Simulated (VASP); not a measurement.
# SnO2 (P1) in VASP: notebook

The runs below take SnO2 through single point, with LDA.

Program: VASP 6.6.1. These are calculated values, not measurements. Logs are shortened: lines on timing, memory, paths and dates and some standing lists are left out, and cuts for length are marked.

## (1) The cell of the first run

The typed cell holds 6 atoms: a = 4.721 Å, b = 4.724 Å, c = 3.190 Å, α = 90.00°, β = 90.00°, γ = 90.00°.

## (2) Single point, LDA (atom 3 (O) moved by (-0.150, -0.300) A along [1 1 0] and z)

Input file INCAR:

```
PREC     = Accurate       # precision mode
ENCUT    = 520            # plane-wave cutoff, eV
EDIFF    = 1E-7           # SCF threshold, eV
ISMEAR   = 0              # smearing method
SIGMA    = 0.05           # smearing width, eV
LREAL    = F              # projectors in reciprocal space
LASPH    = T              # aspherical terms in the spheres
NELM     = 80             # most SCF steps
ALGO     = Normal         # electronic algorithm
ISIF     = 2              # what is computed and relaxed
LWAVE    = F              # write WAVECAR
LCHARG   = F              # write CHGCAR
NBANDS   = 35             # bands
```

Input file KPOINTS:

```
regular mesh
0
Gamma
  6 6 8
```

Input file POSCAR:

```
SnO2
1.0
    4.7212714761      0.0000000000      0.0000000000
    0.0000000000      4.7242464798      0.0000000000
    0.0000000000      0.0000000000      3.1900193999
Sn O
2 4
Direct
    0.5000000000      0.5000000000      0.5000000000
    0.0000000000      0.0000000000      0.0000000000
    0.2831014065      0.2841207044     -0.0940433152
    0.8055669685      0.1934278808      0.5000000000
    0.1944330315      0.8065721192      0.5000000000
    0.6944330315      0.6934278808      0.0000000000
```

Potentials or basis: VASP PAW LDA potentials, release 64 (Sn_d, O).

Started as:

```
> cat potpaw_LDA.64/Sn_d/POTCAR potpaw_LDA.64/O/POTCAR > POTCAR
> mpirun -np 1 vasp_std > vasp.out
```

OUTCAR:

```text
PREC = Accurate
   ENCUT = 520
   EDIFF = 1E-7
   ISMEAR = 0
   LREAL = F
   LASPH = T
   NELM = 80
   ISIF = 2

 ion  position               nearest neighbor table
   1  0.500  0.500  0.500-   3 1.94   4 2.04   5 2.04   6 2.05   6 2.05   3 2.38   2 3.70   2 3.70
                             2 3.70   2 3.70   2 3.70   2 3.70   2 3.70   2 3.70
   2  0.000  0.000  0.000-   3 1.92   6 2.04   5 2.05   4 2.05   4 2.05   5 2.05   1 3.70   1 3.70
                             1 3.70   1 3.70   1 3.70   1 3.70   1 3.70   1 3.70
   3  0.283  0.284  0.906-   2 1.92   1 1.94   1 2.38
   4  0.806  0.193  0.500-   1 2.04   2 2.05   2 2.05
   5  0.194  0.807  0.500-   1 2.04   2 2.05   2 2.05
   6  0.694  0.693  0.000-   2 2.04   1 2.05   1 2.05

  LATTYP: Found a simple orthorhombic cell.
 ALAT       =     3.1900193999
 B/A-ratio  =     1.4800134056
 C/A-ratio  =     1.4809460030

  Lattice vectors:

 A1 = (   0.0000000000,   0.0000000000,   3.1900193999)
 A2 = (   4.7212714761,   0.0000000000,   0.0000000000)
 A3 = (   0.0000000000,   4.7242464798,   0.0000000000)

Analysis of symmetry for initial positions (statically):
=====================================================================
 Subroutine PRICEL returns:
 Original cell was already a primitive cell.

 Routine SETGRP: Setting up the symmetry group for a
 simple orthorhombic supercell.

 Subroutine GETGRP returns: Found  1 space group operations
 (whereof  1 operations were pure point group operations)
 out of a pool of  8 trial point group operations.

The static configuration has the point symmetry C_1 .

Analysis of symmetry for dynamics (positions and initial velocities):
=====================================================================
 Subroutine PRICEL returns:
 Original cell was already a primitive cell.

 Routine SETGRP: Setting up the symmetry group for a
 simple orthorhombic supercell.

 Subroutine GETGRP returns: Found  1 space group operations
 (whereof  1 operations were pure point group operations)
 out of a pool of  8 trial point group operations.

The dynamic configuration has the point symmetry C_1 .

 Subroutine INISYM returns: Found  1 space group operations
 (whereof  1 operations are pure point group operations),
 and found     1 'primitive' translations

----------------------------------------------------------------------------------------

                                     Primitive cell

  volume of cell :      71.1516

  direct lattice vectors                    reciprocal lattice vectors
     4.721271476  0.000000000  0.000000000     0.211807350  0.000000000  0.000000000
     0.000000000  4.724246480  0.000000000     0.000000000  0.211673968  0.000000000
     0.000000000  0.000000000  3.190019400     0.000000000  0.000000000  0.313477717

  length of vectors
     4.721271476  4.724246480  3.190019400     0.211807350  0.211673968  0.313477717

  position of ions in fractional coordinates (direct lattice)
     0.500000000  0.500000000  0.500000000
     0.000000000  0.000000000  0.000000000
     0.283101407  0.284120704  0.905956685
     0.805566969  0.193427881  0.500000000
     0.194433031  0.806572119  0.500000000
     0.694433031  0.693427881  0.000000000

  ion indices of the primitive-cell ions
   primitive index   ion index
                 1           1
                 2           2
                 3           3
                 4           4
                 5           5
                 6           6

----------------------------------------------------------------------------------------

 KPOINTS: regular mesh

Automatic generation of k-mesh.
 Grid dimensions read from file:
 generate k-points for:    6    6    8

 Generating k-lattice:

  Cartesian coordinates                     Fractional coordinates (reciprocal lattice)
     0.035301225  0.000000000  0.000000000     0.166666667  0.000000000  0.000000000
     0.000000000  0.035278995  0.000000000     0.000000000  0.166666667  0.000000000
     0.000000000  0.000000000  0.039184715     0.000000000  0.000000000  0.125000000

  Length of vectors
     0.035301225  0.035278995  0.039184715

  Shift w.r.t. Gamma in fractional coordinates (k-lattice)
     0.000000000  0.000000000  0.000000000

 Subroutine IBZKPT returns following result:
 ===========================================

 Found    148 irreducible k-points:

 Following reciprocal coordinates:
            Coordinates               Weight
  0.000000  0.000000  0.000000      1.000000
  0.166667  0.000000  0.000000      2.000000
  0.333333  0.000000  0.000000      2.000000
  0.500000  0.000000  0.000000      1.000000
  0.000000  0.166667  0.000000      2.000000
  0.166667  0.166667  0.000000      2.000000
[... 16 lines left out ...]
 -0.166667  0.000000  0.125000      2.000000
  0.333333  0.000000  0.125000      2.000000
 [... further k-points ...]
   k-points           NKPTS =    148   k-points in BZ     NKDIM =    148   number of bands    NBANDS=     35
   number of dos      NEDOS =    301   number of ions     NIONS =      6
   total plane-waves  NPLWV =  31104
   dimension x,y,z NGX =    36 NGY =   36 NGZ =   24
   dimension x,y,z NGXF=    72 NGYF=   72 NGZF=   48
   ions per type =               2   4
   NGX,Y,Z   is equivalent  to a cutoff of  12.68, 12.67, 12.51 a.u.
   NGXF,Y,Z  is equivalent  to a cutoff of  25.35, 25.34, 25.01 a.u.
 SYSTEM =  unknown system
   PREC   = accura    normal or accurate (medium, high low for compatibility)
   ISTART =      0    job   : 0-new  1-cont  2-samecut
   ICHARG =      2    charge: 1-file 2-atom 10-const
   ISPIN  =      1    spin polarized calculation?
   LNONCOLLINEAR =      F non collinear calculations
   LSORBIT =      F    spin-orbit coupling
   LASPH  =      T    aspherical Exc in radial PAW
   ENCUT  =  520.0 eV  38.22 Ry    6.18 a.u.   8.78  8.78  5.93*2*pi/ulx,y,z
   NELM   =     80;   NELMIN=  2; NELMDL= -5     # of ELM steps
   EDIFF  = 0.1E-06   stopping-criterion for ELM
   LREAL  =      F    real-space projection
   EDIFFG = 0.1E-05   stopping-criterion for IOM
   NSW    =      0    number of steps for IOM
   IBRION =     -1    ionic relax: 0-MD 1-quasi-New 2-CG
   NFREE  =      0    steps in history (QN), initial steepest desc. (CG)
   ISIF   =      2    stress and relaxation
   ISYM   =      2    0-nonsym 1-usesym 2-fastsym
   POTIM  = 0.5000    time-step for ionic-motion
   TEBEG  =    0.0;   TEEND  =   0.0 temperature during run
   PSTRESS=    0.0 pullay stress
   NELECT =      52.0000    total number of electrons
   NUPDOWN=      -1.0000    fix difference up-down
   EMIN   =  10.00;   EMAX   =-10.00  energy-range for DOS
   EFERMI =   0.00;   METHOD = LEGACY
   ISMEAR =     0;   SIGMA  =   0.05  broadening in eV -4-tet -1-fermi 0-gaus
   EFERMI_NEDOS =   21; number of points for ismear=-14 and -15
   IALGO  =     38    algorithm
   IMIX   =      4    mixing-type and parameters
     AMIX     =   0.40;   BMIX     =  1.00
     AMIX_MAG =   1.60;   BMIX_MAG =  1.00
  volume/ion in A,a.u.               =      11.86        80.03
  Fermi-wavevector in a.u.,A,eV,Ry     =   1.474623  2.786633 29.586045  2.174513
  Thomas-Fermi vector in A             =   2.589372
   LORBIT       =      0    0 simple, 1 ext, 2 COOP (PROOUT), +10 PAW based schemes
   GGA     = CA    functional components
   LHFCALC =     F    Hartree Fock is set to
   AEXX    =    0.0000 exact exchange contribution
   IVDW    =     0    specifies the selected vdW correction
   LEPSILON=     F    determine dielectric tensor
   LRPA    =     F    only Hartree local field effects (RPA)
 non-spin polarized calculation
 Gauss-broadening in eV      SIGMA  =   0.05
  energy-cutoff  :      520.00
  volume of cell :       71.15
 maximum number of plane-waves:      1944
   NGX = 17   NGY = 17   NGZ = 11

 number of electron      51.9999993 magnetization

 Free energy of the ion-electron system (eV)
  ---------------------------------------------------
  ext. energy  EPLUGINS =         0.00000000
  ---------------------------------------------------
  free energy    TOTEN  =       -41.66145899 eV

  energy without entropy =      -41.66145899  energy(sigma->0) =      -41.66145899

 E-fermi :   6.2950     XC(G=0): -11.8282

 val. band max:        6.0223087730   @ k =   0.0000   0.0000   0.0000
 cond. band min:       7.0194127366   @ k =   0.0000   0.0000   0.0000
 fundamental gap:      0.9971039636
 Fermi energy:         6.2949755785

 k-point     1 :       0.0000    0.0000    0.0000
  band No.  band energies     occupation
      1     -15.1500      2.00000
      2     -14.3234      2.00000
      3     -14.3034      2.00000
      4     -14.0979      2.00000
      5     -13.9813      2.00000
      6     -13.9663      2.00000
[... 27 lines left out ...]
     34      17.9949      0.00000
     35      18.3266      0.00000

 k-point     2 :       0.1667    0.0000    0.0000
  band No.  band energies     occupation
      1     -15.1074      2.00000
      2     -14.3920      2.00000
      3     -14.2876      2.00000
      4     -14.1165      2.00000
      5     -13.9764      2.00000
      6     -13.9709      2.00000
[... 27 lines left out ...]
     34      18.0204      0.00000
     35      18.3144      0.00000

 k-point     3 :       0.3333    0.0000    0.0000
  band No.  band energies     occupation
      1     -14.9837      2.00000
      2     -14.5696      2.00000
      3     -14.2703      2.00000
      4     -14.1411      2.00000
      5     -13.9729      2.00000
      6     -13.9650      2.00000
[... 27 lines left out ...]
     34      18.0102      0.00000
     35      18.3895      0.00000

 k-point     4 :       0.5000    0.0000    0.0000
  band No.  band energies     occupation
      1     -14.8132      2.00000
      2     -14.7702      2.00000
      3     -14.2625      2.00000
      4     -14.1493      2.00000
      5     -13.9723      2.00000
      6     -13.9582      2.00000
[... 27 lines left out ...]
     34      18.0303      0.00000
     35      18.3661      0.00000

 k-point     5 :       0.0000    0.1667    0.0000
  band No.  band energies     occupation
      1     -15.1074      2.00000
      2     -14.3920      2.00000
      3     -14.2876      2.00000
      4     -14.1165      2.00000
      5     -13.9764      2.00000
      6     -13.9709      2.00000
[... 638 lines left out ...]
 k-point    22 :       0.1667    0.0000    0.1250
  band No.  band energies     occupation
      1     -15.0762      2.00000
      2     -14.4213      2.00000
      3     -14.2905      2.00000
      4     -14.1320      2.00000
      5     -14.0386      2.00000
      6     -13.9627      2.00000
[... 27 lines left out ...]
     34      17.8649      0.00000
     35      18.2719      0.00000

 k-point    23 :      -0.1667    0.0000    0.1250
  band No.  band energies     occupation
      1     -15.0278      2.00000
      2     -14.4906      2.00000
      3     -14.2536      2.00000
      4     -14.1394      2.00000
      5     -14.0377      2.00000
      6     -13.9691      2.00000
[... 27 lines left out ...]
     34      17.8661      0.00000
     35      18.2878      0.00000

 k-point    24 :       0.3333    0.0000    0.1250
  band No.  band energies     occupation
      1     -14.9906      2.00000
      2     -14.5318      2.00000
      3     -14.3265      2.00000
      4     -14.1488      2.00000
      5     -14.0147      2.00000
      6     -13.9614      2.00000
[... 27 lines left out ...]
     34      17.9309      0.00000
     35      18.3242      0.00000

 [... further k-points ...]

------------------------ aborting loop because EDIFF is reached ----------------------------------------

  FORCE on cell =-STRESS in cart. coord.  units (eV):
  Direction    XX          YY          ZZ          XY          YZ          ZX
  --------------------------------------------------------------------------------------
  -------------------------------------------------------------------------------------
  Total        2.0238773      2.0352957      1.0875033      1.7460104     -0.9219674     -0.9341928
  in kB       45.5732404     45.8303586     24.4881694     39.3162919    -20.7606665    -21.0359558
  external PRESSURE =      38.6305895 kB  Pullay stress =       0.0000000 kB

 VOLUME and BASIS-vectors are now :
 -----------------------------------------------------------------------------
  energy-cutoff  :      520.00
  volume of cell :       71.15
      direct lattice vectors                 reciprocal lattice vectors
     4.721271476  0.000000000  0.000000000     0.211807350  0.000000000  0.000000000
     0.000000000  4.724246480  0.000000000     0.000000000  0.211673968  0.000000000
     0.000000000  0.000000000  3.190019400     0.000000000  0.000000000  0.313477717

 POSITION                                       TOTAL-FORCE (eV/Angst)
 -----------------------------------------------------------------------------------
      2.36064      2.36212      1.59501         0.176830      0.174705     -1.437315
      0.00000      0.00000      0.00000        -0.959046     -0.961521      0.229567
      1.33660      1.34226      2.89002         1.700217      1.705984      2.283215
      3.80330      0.91380      1.59501        -0.522846      0.061130     -0.545749
      0.91797      3.81045      1.59501         0.061454     -0.526760     -0.544943
      3.27861      3.27592      0.00000        -0.456609     -0.453537      0.015225
 -----------------------------------------------------------------------------------
    total drift:                                0.000124     -0.000036      0.000268

  FREE ENERGIE OF THE ION-ELECTRON SYSTEM (eV)
  ---------------------------------------------------
  free  energy   TOTEN  =       -41.6614589903 eV

  energy  without entropy=      -41.6614589903  energy(sigma->0) =      -41.66145899
```

Run time: 4.4 min. Hardware: 1 thread of Intel Xeon Platinum 8488C (Sapphire Rapids), shared host; peak memory 0.36 GiB.

Results:

| Quantity | Value |
| --- | --- |
| Free energy | -41.6615 eV |
| Pressure | 3.9 GPa |
| Largest force | 3.319 eV/Å |
| Band gap on the k mesh | 1.00 eV |

Forces on the atoms (eV/Å):
```
Sn   0.177  0.175 -1.437
Sn  -0.959 -0.962  0.230
O    1.700  1.706  2.283
O   -0.523  0.061 -0.546
O    0.061 -0.527 -0.545
O   -0.457 -0.454  0.015
```

Levels at points of the mesh, in eV from the valence-band top:
```tsv
k point	band 23	band 24	band 25	band 26	band 27	band 28	band 29	band 30
(0.00, 0.00, 0.00)	-1.32	-0.88	-0.73	0.00	1.00	5.90	5.95	6.09
(0.50, 0.00, 0.00)	-1.33	-1.29	-0.78	-0.50	3.97	4.38	6.66	6.90
(0.00, 0.50, 0.00)	-1.33	-1.29	-0.79	-0.51	3.98	4.38	6.68	6.92
(0.50, 0.50, 0.00)	-1.45	-1.32	-1.08	-0.87	4.38	5.04	7.06	7.26
(0.00, 0.00, 0.50)	-2.08	-1.76	-1.26	-1.06	5.27	6.31	8.60	9.73
(0.50, 0.00, 0.50)	-1.38	-1.03	-0.84	-0.73	5.43	6.61	7.53	8.02
(0.00, 0.50, 0.50)	-1.38	-1.04	-0.84	-0.72	5.43	6.61	7.52	8.01
(0.50, 0.50, 0.50)	-1.14	-0.98	-0.88	-0.80	4.04	4.63	8.58	8.69
```

Caveat: the cell differs from its parent crystal (atom 3 (O) moved by (-0.150, -0.300) A along [1 1 0] and z); the cell stands under pressure; spin-orbit coupling is left out, which moves the levels of the heavy elements; forces of over 1 eV/Å act on the atoms, so gaps and moduli don't describe the material at rest.

## (3) Single point, LDA (atom 3 (O) moved by (+0.000, -0.150) A along [1 1 0] and z)

Input file INCAR:

```
PREC = Accurate
ENCUT = 520
EDIFF = 1E-6
ISMEAR = 0
SIGMA = 0.05
LREAL = F
LASPH = T
NELM = 60
ALGO = Normal
ISIF = 2
LWAVE = F
LCHARG = F
NBANDS = 35
```

KPOINTS is that of step 2.

Changes to POSCAR since step 2:

```diff
@@ -10,3 +10,3 @@
     0.0000000000      0.0000000000      0.0000000000
-    0.2831014065      0.2841207044     -0.0940433152
+    0.3055669685      0.3065721192     -0.0470216576
     0.8055669685      0.1934278808      0.5000000000
```

Potentials or basis: VASP PAW LDA potentials, release 64 (Sn_d, O).

Started as:

```
> cat potpaw_LDA.64/Sn_d/POTCAR potpaw_LDA.64/O/POTCAR > POTCAR
> mpirun -np 1 vasp_std > vasp.out
```

Run time: 4.5 min. Hardware: 1 thread of Intel Xeon Platinum 8488C (Sapphire Rapids), shared host; peak memory 0.36 GiB.

Results (log left out):

```
Free energy            : -42.1274 eV
Pressure               : 2.0 GPa
Largest force          : 2.144 eV/Å
Band gap on the k mesh : 1.19 eV
```

Forces on the atoms (eV/Å):
```
Sn   0.391  0.390 -1.529
Sn   0.046  0.046 -0.047
O   -0.430 -0.430  2.056
O    0.000 -0.002 -0.265
O   -0.003 -0.002 -0.265
O   -0.004 -0.002  0.049
```

Stress tensor (GPa, compression positive):
```
 1.84  0.57 -2.08
 0.57  1.83 -2.06
-2.08 -2.06  2.42
```

Levels at points of the mesh, in eV from the valence-band top:
```tsv
k point	band 24	band 25	band 26	band 27	band 28	band 29
(0.00, 0.00, 0.00)	-0.81	-0.79	0.00	1.19	5.95	6.07
(0.50, 0.00, 0.00)	-1.24	-0.66	-0.64	4.31	4.33	6.78
(0.00, 0.50, 0.00)	-1.24	-0.67	-0.64	4.31	4.34	6.80
(0.50, 0.50, 0.00)	-1.35	-0.92	-0.92	4.71	4.73	7.27
(0.00, 0.00, 0.50)	-1.63	-1.28	-1.24	5.92	6.18	9.30
(0.50, 0.00, 0.50)	-1.08	-0.74	-0.72	6.10	6.54	7.86
(0.00, 0.50, 0.50)	-1.09	-0.74	-0.71	6.10	6.54	7.85
(0.50, 0.50, 0.50)	-0.99	-0.87	-0.85	4.71	4.73	8.58
```

Caveat: the cell differs from its parent crystal (atom 3 (O) moved by (+0.000, -0.150) A along [1 1 0] and z); spin-orbit coupling is left out, which moves the levels of the heavy elements; forces of over 1 eV/Å act on the atoms, so gaps and moduli don't describe the material at rest.

## (4) Single point, LDA (atom 3 (O) moved by (+0.150, -0.300) A along [1 1 0] and z)

Input file INCAR:

```
PREC = Accurate ; ENCUT = 520
EDIFF = 1E-6 ; ISMEAR = 0
SIGMA = 0.05 ; LREAL = F
LASPH = T ; NELM = 80
ALGO = Normal ; ISIF = 2
LWAVE = F ; LCHARG = T
LELF = T ; LVHAR = T
NBANDS = 35
```

Input file KPOINTS:

```
Automatic mesh
0
Gamma
  6 6 8
```

Changes to POSCAR since step 3:

```diff
@@ -10,3 +10,3 @@
     0.0000000000      0.0000000000      0.0000000000
-    0.3055669685      0.3065721192     -0.0470216576
+    0.3280325305      0.3290235340     -0.0940433152
     0.8055669685      0.1934278808      0.5000000000
```

Started as:

```
> cat potpaw_LDA.64/Sn_d/POTCAR potpaw_LDA.64/O/POTCAR > POTCAR
> mpirun -np 1 vasp_std > vasp.out
```

Run time: 3.2 min. Hardware: 1 thread of Intel Xeon 8481C, shared host; peak memory 0.36 GiB.

The run converged. Its results:

```yaml
Free_energy: -40.9389 eV
Pressure: 10.3 GPa
Largest_force: 10.317 eV/Å
Band_gap_on_the_k_mesh: 1.26 eV
```

Forces on the atoms (eV/Å):
```
Sn   3.733  3.716 -6.602
Sn   0.391  0.390 -0.200
O   -4.983 -4.969  7.544
O    0.511 -0.144 -0.498
O   -0.146  0.513 -0.498
O    0.494  0.494  0.254
```

Stress tensor (GPa, compression positive):
```
 8.70  4.08 -9.32
 4.08  8.61 -9.25
-9.32 -9.25 13.70
```

Levels at points of the mesh, in eV from the valence-band top:
| k point | band 24 | band 25 | band 26 | band 27 | band 28 | band 29 |
| --- | --- | --- | --- | --- | --- | --- |
| (0.00, 0.00, 0.00) | -0.86 | -0.71 | 0.00 | 1.26 | 5.74 | 6.12 |
| (0.50, 0.00, 0.00) | -1.15 | -0.77 | -0.58 | 3.94 | 4.52 | 6.65 |
| (0.00, 0.50, 0.00) | -1.15 | -0.78 | -0.58 | 3.94 | 4.52 | 6.67 |
| (0.50, 0.50, 0.00) | -1.23 | -0.99 | -0.83 | 4.15 | 4.92 | 7.03 |
| (0.00, 0.00, 0.50) | -1.50 | -1.30 | -1.15 | 5.42 | 6.71 | 8.81 |
| (0.50, 0.00, 0.50) | -1.07 | -0.72 | -0.63 | 5.59 | 7.02 | 7.78 |
| (0.00, 0.50, 0.50) | -1.08 | -0.72 | -0.63 | 5.58 | 7.02 | 7.78 |
| (0.50, 0.50, 0.50) | -1.06 | -0.89 | -0.83 | 4.57 | 5.40 | 8.18 |

Caveat: the cell differs from its parent crystal (atom 3 (O) moved by (+0.150, -0.300) A along [1 1 0] and z); the stress differs along the axes, from 9 to 14 GPa; spin-orbit coupling is left out, which moves the levels of the heavy elements; forces of over 1 eV/Å act on the atoms, so gaps and moduli don't describe the material at rest.

(Part 1 of 2 ends here.)
